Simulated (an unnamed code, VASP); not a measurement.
## Li2B3 in VASP and in the unnamed code

```
Li B
1.0
     3.05857    0.00000    0.00000
     0.00000    3.40956    0.00000
     0.00000    0.00000    5.21677
Li B
2 3
Cartesian
  0.0000 1.7048 -0.0683
  1.5293 1.7048 2.6661
  1.5293 0.0000 4.5420
  1.5293 0.0000 0.9929
  0.0000 0.0000 1.4035
```

Change from the starting cell: species swapped into the Er2Si3 type (Pmm2, No. 25).

Alike in both runs: functional PBE; k mesh 5 × 5 × 3; occupations gaussian, width 0.2 eV; no spin polarisation.

The unnamed code relaxed the structure, and its values are those at the end. VASP's run is a single point on that final structure, the one shown.

```csv
,VASP,unnamed code
version,VASP 6.6.1,unnamed code
potentials or method,"VASP PAW PBE potentials, release 64 (Li_sv, B)","scalar-relativistic, plane waves, PAW"
plane-wave cutoff (eV),750,420
valence electrons in the cell,15,15
```

VASP gave:

| Quantity | Value |
| --- | --- |
| gap on the k mesh at the Fermi level (eV) | none |
| pressure (GPa) | -0.2 |
| rms of the force components (eV/Å) | 0.017 |

Q: Which values does the unnamed code return?

A: gap on the k mesh at the Fermi level (eV): none; pressure (GPa): -0.1; rms of the force components (eV/Å): 0.020.

A gap of «none» marks a metal or a gap that the smearing closes.

The k mesh is coarse, so the values compare programs but aren't converged.

How long it took:

- unnamed code: 14 s of wall time on 1 thread of an Arm Neoverse V1, started by `dft run input.yaml --threads 1 --pin off --max-ram 2560MiB --backend cpu --events-out ev --progress --plain --runs-dir out`.

Each run was timed once on a host shared with other jobs, which can slow it. The unnamed code's time covers its whole relaxation, of 8 steps. The unnamed code was a development build. These times show the scale of the cost.
